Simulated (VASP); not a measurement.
# Cr (Im-3m) in VASP: a series of runs, part 2 of 2

VASP 6.6.1. The steps go on from the part before.

## 3. Single point, PBE

Input file INCAR:

```
SYSTEM = Cr
  PREC = Accurate
  ENCUT = 500
  EDIFF = 1E-6
  ISMEAR = 0
  SIGMA = 0.05
  LREAL = .False.
  LASPH = .True.
  NELM = 120
  ALGO = Normal
  ISIF = 2
  LWAVE = .False.
  LCHARG = .True.
  GGA = PE
  LELF = .True.
  LVHAR = .True.
  NBANDS = 12
  GGA_COMPAT = .False.
```

Input file KPOINTS:

```
regular mesh
0
Gamma
  16 16 16
  0 0 0
```

Input file POSCAR:

```
Cr
1.0
   -1.4399985532      1.4399985532      1.4399985532
    1.4399985532     -1.4399985532      1.4399985532
    1.4399985532      1.4399985532     -1.4399985532
Cr
1
Direct
    0.0000000000      0.0000000000      0.0000000000
```

Potentials or basis: VASP PAW PBE potentials, release 64 (Cr_pv).

Launch:

```console
> cat potpaw_PBE.64/Cr_pv/POTCAR > POTCAR
> mpirun -np 1 vasp_std > vasp.out
```

OUTCAR:

```text
SYSTEM = Cr
   PREC = Accurate
   ENCUT = 500
   EDIFF = 1E-6
   ISMEAR = 0
   LREAL = .False.
   LASPH = .True.
   NELM = 120
   ISIF = 2
   GGA = PE

 ion  position               nearest neighbor table
   1  0.000  0.000  0.000-

  LATTYP: Found a body centered cubic cell.
 ALAT       =     2.8799971064

  Lattice vectors:

 A1 = (  -1.4399985532,   1.4399985532,   1.4399985532)
 A2 = (   1.4399985532,  -1.4399985532,   1.4399985532)
 A3 = (   1.4399985532,   1.4399985532,  -1.4399985532)

Analysis of symmetry for initial positions (statically):
=====================================================================
 Subroutine PRICEL returns:
 Original cell was already a primitive cell.

 Routine SETGRP: Setting up the symmetry group for a
 body centered cubic supercell.

 Subroutine GETGRP returns: Found 48 space group operations
 (whereof 48 operations were pure point group operations)
 out of a pool of 48 trial point group operations.

The static configuration has the point symmetry O_h .

Analysis of symmetry for dynamics (positions and initial velocities):
=====================================================================
 Subroutine PRICEL returns:
 Original cell was already a primitive cell.

 Routine SETGRP: Setting up the symmetry group for a
 body centered cubic supercell.

 Subroutine GETGRP returns: Found 48 space group operations
 (whereof 48 operations were pure point group operations)
 out of a pool of 48 trial point group operations.

The dynamic configuration has the point symmetry O_h .

 Subroutine INISYM returns: Found 48 space group operations
 (whereof 48 operations are pure point group operations),
 and found     1 'primitive' translations

----------------------------------------------------------------------------------------

                                     Primitive cell

  volume of cell :      11.9439

  direct lattice vectors                    reciprocal lattice vectors
    -1.439998553  1.439998553  1.439998553     0.000000000  0.347222571  0.347222571
     1.439998553 -1.439998553  1.439998553     0.347222571  0.000000000  0.347222571
     1.439998553  1.439998553 -1.439998553     0.347222571  0.347222571  0.000000000

  length of vectors
     2.494150657  2.494150657  2.494150657     0.491046869  0.491046869  0.491046869

  position of ions in fractional coordinates (direct lattice)
     0.000000000  0.000000000  0.000000000

  ion indices of the primitive-cell ions
   primitive index   ion index
                 1           1

----------------------------------------------------------------------------------------

 KPOINTS: regular mesh

Automatic generation of k-mesh.
 Grid dimensions read from file:
 generate k-points for:   16   16   16

 Generating k-lattice:

  Cartesian coordinates                     Fractional coordinates (reciprocal lattice)
     0.000000000  0.021701411  0.021701411     0.062500000  0.000000000  0.000000000
     0.021701411  0.000000000  0.021701411     0.000000000  0.062500000  0.000000000
     0.021701411  0.021701411  0.000000000     0.000000000  0.000000000  0.062500000

  Length of vectors
     0.030690429  0.030690429  0.030690429

  Shift w.r.t. Gamma in fractional coordinates (k-lattice)
     0.000000000  0.000000000  0.000000000

 Subroutine IBZKPT returns following result:
 ===========================================

 Found    145 irreducible k-points:

 Following reciprocal coordinates:
            Coordinates               Weight
  0.000000  0.000000  0.000000      1.000000
  0.062500  0.000000  0.000000     12.000000
  0.125000  0.000000  0.000000     12.000000
  0.187500  0.000000  0.000000     12.000000
  0.250000  0.000000  0.000000     12.000000
  0.312500  0.000000  0.000000     12.000000
[... 16 lines left out ...]
  0.187500  0.187500  0.000000     24.000000
  0.250000  0.187500  0.000000     48.000000
 [... further k-points ...]
   k-points           NKPTS =    145   k-points in BZ     NKDIM =    145   number of bands    NBANDS=     12
   number of dos      NEDOS =    301   number of ions     NIONS =      1
   total plane-waves  NPLWV =   5832
   dimension x,y,z NGX =    18 NGY =   18 NGZ =   18
   dimension x,y,z NGXF=    36 NGYF=   36 NGZF=   36
   ions per type =               1
   NGX,Y,Z   is equivalent  to a cutoff of  12.00, 12.00, 12.00 a.u.
   NGXF,Y,Z  is equivalent  to a cutoff of  24.00, 24.00, 24.00 a.u.
 SYSTEM =  Cr
   PREC   = accura    normal or accurate (medium, high low for compatibility)
   ISTART =      0    job   : 0-new  1-cont  2-samecut
   ICHARG =      2    charge: 1-file 2-atom 10-const
   ISPIN  =      1    spin polarized calculation?
   LNONCOLLINEAR =      F non collinear calculations
   LSORBIT =      F    spin-orbit coupling
   LASPH  =      T    aspherical Exc in radial PAW
   ENCUT  =  500.0 eV  36.75 Ry    6.06 a.u.   4.55  4.55  4.55*2*pi/ulx,y,z
   NELM   =    120;   NELMIN=  2; NELMDL= -5     # of ELM steps
   EDIFF  = 0.1E-05   stopping-criterion for ELM
   LREAL  =      F    real-space projection
   EDIFFG = 0.1E-04   stopping-criterion for IOM
   NSW    =      0    number of steps for IOM
   IBRION =     -1    ionic relax: 0-MD 1-quasi-New 2-CG
   NFREE  =      0    steps in history (QN), initial steepest desc. (CG)
   ISIF   =      2    stress and relaxation
   ISYM   =      2    0-nonsym 1-usesym 2-fastsym
   POTIM  = 0.5000    time-step for ionic-motion
   TEBEG  =    0.0;   TEEND  =   0.0 temperature during run
   PSTRESS=    0.0 pullay stress
   NELECT =      12.0000    total number of electrons
   NUPDOWN=      -1.0000    fix difference up-down
   EMIN   =  10.00;   EMAX   =-10.00  energy-range for DOS
   EFERMI =   0.00;   METHOD = LEGACY
   ISMEAR =     0;   SIGMA  =   0.05  broadening in eV -4-tet -1-fermi 0-gaus
   EFERMI_NEDOS =   21; number of points for ismear=-14 and -15
   IALGO  =     38    algorithm
   IMIX   =      4    mixing-type and parameters
     AMIX     =   0.40;   BMIX     =  1.00
     AMIX_MAG =   1.60;   BMIX_MAG =  1.00
  volume/ion in A,a.u.               =      11.94        80.60
  Fermi-wavevector in a.u.,A,eV,Ry     =   1.639658  3.098504 36.578955  2.688477
  Thomas-Fermi vector in A             =   2.730427
   LORBIT       =      0    0 simple, 1 ext, 2 COOP (PROOUT), +10 PAW based schemes
   GGA     = PE    functional components
   LHFCALC =     F    Hartree Fock is set to
   AEXX    =    0.0000 exact exchange contribution
   IVDW    =     0    specifies the selected vdW correction
   LEPSILON=     F    determine dielectric tensor
   LRPA    =     F    only Hartree local field effects (RPA)
 non-spin polarized calculation
 Gauss-broadening in eV      SIGMA  =   0.05
  energy-cutoff  :      500.00
  volume of cell :       11.94
 maximum number of plane-waves:       321
   NGX =  9   NGY =  9   NGZ =  9

 number of electron      11.9999982 magnetization

 Free energy of the ion-electron system (eV)
  ---------------------------------------------------
  ext. energy  EPLUGINS =         0.00000000
  ---------------------------------------------------
  free energy    TOTEN  =        -9.50668678 eV

  energy without entropy =       -9.50559208  energy(sigma->0) =       -9.50613943

 E-fermi :  10.4587     XC(G=0): -13.4815

 val. band max:       10.4393352248   @ k =  -0.1875   0.1875   0.1250
 cond. band min:      10.4654995686   @ k =  -0.1875   0.1875   0.1250
 fundamental gap:      0.0261643438
 Fermi energy:        10.4587466515

 k-point     1 :       0.0000    0.0000    0.0000
  band No.  band energies     occupation
      1     -32.2771      2.00000
      2     -32.2771      2.00000
      3     -32.2771      2.00000
      4       2.7672      2.00000
      5       9.6259      2.00000
      6       9.6259      2.00000
      7       9.6259      2.00000
      8      11.5920      0.00000
      9      11.5920      0.00000
     10      17.5786      0.00000
     11      32.5426      0.00000
     12      32.5426      0.00000
[... 331 lines left out ...]
 k-point    24 :       0.2500    0.1875    0.0000
  band No.  band energies     occupation
      1     -32.9191      2.00000
      2     -32.5380      2.00000
      3     -32.3458      2.00000
      4       6.8096      2.00000
      5       8.3740      2.00000
      6       8.9148      2.00000
      7      11.2635      0.00000
      8      11.9964      0.00000
      9      13.5551      0.00000
     10      17.5768      0.00000
     11      23.8276      0.00000
     12      25.4770      0.00000

 [... further k-points ...]

------------------------ aborting loop because EDIFF is reached ----------------------------------------

  FORCE on cell =-STRESS in cart. coord.  units (eV):
  Direction    XX          YY          ZZ          XY          YZ          ZX
  --------------------------------------------------------------------------------------
  -------------------------------------------------------------------------------------
  Total       -0.6402291     -0.6402291     -0.6402291      0.0000000      0.0000000      0.0000000
  in kB      -85.8815355    -85.8815355    -85.8815355      0.0000000      0.0000000      0.0000000
  external PRESSURE =     -85.8815355 kB  Pullay stress =       0.0000000 kB

 VOLUME and BASIS-vectors are now :
 -----------------------------------------------------------------------------
  energy-cutoff  :      500.00
  volume of cell :       11.94
      direct lattice vectors                 reciprocal lattice vectors
    -1.439998553  1.439998553  1.439998553     0.000000000  0.347222571  0.347222571
     1.439998553 -1.439998553  1.439998553     0.347222571  0.000000000  0.347222571
     1.439998553  1.439998553 -1.439998553     0.347222571  0.347222571  0.000000000

 POSITION                                       TOTAL-FORCE (eV/Angst)
 -----------------------------------------------------------------------------------
      0.00000      0.00000      0.00000        -0.000000      0.000000     -0.000000
 -----------------------------------------------------------------------------------
    total drift:                                0.000000      0.000000      0.000000

  FREE ENERGIE OF THE ION-ELECTRON SYSTEM (eV)
  ---------------------------------------------------
  free  energy   TOTEN  =        -9.5066867834 eV

  energy  without entropy=       -9.5055920804  energy(sigma->0) =       -9.50613943
```

OSZICAR:

```text
N       E                     dE             d eps       ncg     rms          rms(c)
DAV:   1     0.789443245759E+02    0.78944E+02   -0.70883E+03  3516   0.116E+03
DAV:   2    -0.100281884214E+02   -0.88973E+02   -0.85783E+02  3556   0.291E+02
DAV:   3    -0.112276497472E+02   -0.11995E+01   -0.11940E+01  3884   0.408E+01
DAV:   4    -0.112341729537E+02   -0.65232E-02   -0.65231E-02  3752   0.301E+00
DAV:   5    -0.112342537019E+02   -0.80748E-04   -0.80746E-04  3776   0.307E-01    0.125E+01
DAV:   6    -0.953437914751E+01    0.16999E+01   -0.47424E+00  3644   0.362E+01    0.215E+00
DAV:   7    -0.951671405046E+01    0.17665E-01   -0.66436E-02  3556   0.365E+00    0.111E+00
DAV:   8    -0.950674063840E+01    0.99734E-02   -0.28958E-03  3844   0.870E-01    0.130E-01
DAV:   9    -0.950669139930E+01    0.49239E-04   -0.45987E-04  3540   0.330E-01    0.385E-02
DAV:  10    -0.950668923602E+01    0.21633E-05   -0.79907E-06  3652   0.338E-02    0.524E-03
DAV:  11    -0.950668670591E+01    0.25301E-05   -0.29070E-07  1880   0.869E-03    0.950E-04
DAV:  12    -0.950668678340E+01   -0.77486E-07   -0.13329E-08  1764   0.171E-03
   1 F= -.95066868E+01 E0= -.95061394E+01  d E =-.109470E-02
```

stdout:

```text
POSCAR found type information on POSCAR Cr
 POSCAR found :  1 types and       1 ions
 scaLAPACK will be used
 LDA part: xc-table for (Slater+PW92), standard interpolation
 POSCAR, INCAR and KPOINTS ok, starting setup
 FFT: planning ... GRIDC
 FFT: planning ... GRID_SOFT
 FFT: planning ... GRID
 WAVECAR not read
 entering main loop
```

It took 26 s on 1 thread of Intel Xeon 8259CL, shared host; peak memory 0.13 GiB.

Results:

```yaml
Free_energy: -9.5067 eV
Pressure: -8.6 GPa
Band_gap_on_the_k_mesh: zero (band 6 reaches 12.82 eV, above the bottom of band 7 at 9.63 eV)
```

Levels at points of the mesh, in eV from the Fermi level:
| k point | band 4 | band 5 | band 6 | band 7 | band 8 | band 9 |
| --- | --- | --- | --- | --- | --- | --- |
| (0.00, 0.00, 0.00) | -7.69 | -0.83 | -0.83 | -0.83 | 1.13 | 1.13 |
| (0.50, 0.00, 0.00) | -4.23 | -2.31 | 1.08 | 1.12 | 1.45 | 2.74 |
| (0.50, 0.50, 0.50) | -4.07 | -4.07 | 2.36 | 2.36 | 2.36 | 7.12 |

Caveat: the run has no spin polarisation. Spin polarisation is off, so any magnetic state and its effect on volume and gap are missing.
